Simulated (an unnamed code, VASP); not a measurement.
**One calculation of W, two programs**

File POSCAR:

```
W
1.0
    5.0830000000      0.0000000000      0.0000000000
    0.0000000000      5.0830000000      0.0000000000
    0.0000000000      0.0000000000      5.0830000000
W
8
Direct
    0.0000000000      0.0000000000      0.0000000000
    0.5000000000      0.5000000000      0.5000000000
    0.0000000000      0.5000000000      0.2500000000
    0.0000000000      0.5000000000      0.7500000000
    0.2500000000      0.0000000000      0.5000000000
    0.7500000000      0.0000000000      0.5000000000
    0.5000000000      0.7500000000      0.0000000000
    0.5000000000      0.2500000000      0.0000000000
```

The input INCAR.step1:

```
SYSTEM = W
ALGO = Normal
EDIFF = 1E-4
ENCUT = 520
GGA = PE
ISMEAR = 0
LASPH = .True.
LCHARG = .False.
LREAL = .False.
LWAVE = .True.
NBANDS = 66
NELM = 100
PREC = Accurate
SIGMA = 0.1
```

Contents of INCAR.step2:

```
SYSTEM = W
ALGO = Normal
EDIFF = 1E-6
ENCUT = 520
ISIF = 2
ISMEAR = 0
ISTART = 1
LASPH = .True.
LCHARG = .False.
LMIXTAU = .True.
LREAL = .False.
LWAVE = .False.
METAGGA = R2SCAN
NBANDS = 66
NELM = 100
PREC = Accurate
SIGMA = 0.1
```

The input KPOINTS:

```
k-points
0
Gamma
  8 8 8
  0 0 0
```

Input for the unnamed code:

```yaml
crystal:
  lattice:
    - [5.083, 0.0, 0.0]
    - [0.0, 5.083, 0.0]
    - [0.0, 0.0, 5.083]
  atoms:
    - { symbol: W, position: [0.0, 0.0, 0.0] }
    - { symbol: W, position: [0.5, 0.5, 0.5] }
    - { symbol: W, position: [0.0, 0.5, 0.25] }
    - { symbol: W, position: [0.0, 0.5, 0.75] }
    - { symbol: W, position: [0.25, 0.0, 0.5] }
    - { symbol: W, position: [0.75, 0.0, 0.5] }
    - { symbol: W, position: [0.5, 0.75, 0.0] }
    - { symbol: W, position: [0.5, 0.25, 0.0] }
basis:
  ecutwfc: 500
kpoints:
  mp_grid: { grid: [8, 8, 8] }
hamiltonian:
  xc: r2scan
scf:
  occupations: { method: gaussian, width: 0.1 }
output:
  forces: true
  stress: true
  eigenvalues: true
  populations: true
```

Alike in both runs: task single point; functional r2SCAN; k mesh 8 × 8 × 8; occupations gaussian, width 0.1 eV; no spin polarisation.

```csv
,VASP,unnamed code
version,VASP 6.6.1,unnamed code
potentials or method,"VASP PAW PBE potentials, release 64 (W_sv)","scalar-relativistic, plane waves, PAW"
plane-wave cutoff (eV),520,500
valence electrons in the cell,112,112
```

VASP gave:

* gap on the k mesh at the Fermi level (eV): none
* pressure (GPa): -4.2

What did the unnamed code give for the same quantities?

gap on the k mesh at the Fermi level (eV): none; pressure (GPa): -5.4.

VASP's potentials were made for PBE, not for r2SCAN. A gap of «none» marks a metal or a gap that the smearing closes. With one functional, cell and mesh, what is left measures potentials, basis and numerics.

Spin-orbit coupling is off throughout.

Time and hardware:

|  | unnamed code | VASP |
| --- | --- | --- |
| wall time | 13 s | not given |
| run on | 2 threads | 1 core |
| processor | Intel Xeon 6975P-C (Granite Rapids) | Intel Xeon 8259CL |
| launch command | `dft run input.yaml --threads 2 --pin off --max-ram 5120MiB --backend cpu --events-out ev --progress --plain --runs-dir out` | `mpirun -np 1 vasp_std > vasp.out` |

Each time is that of a single run on a shared host, so it is rough. A run may also have computed things that aren't shown. The unnamed code was a development build. These times show the scale of the cost.
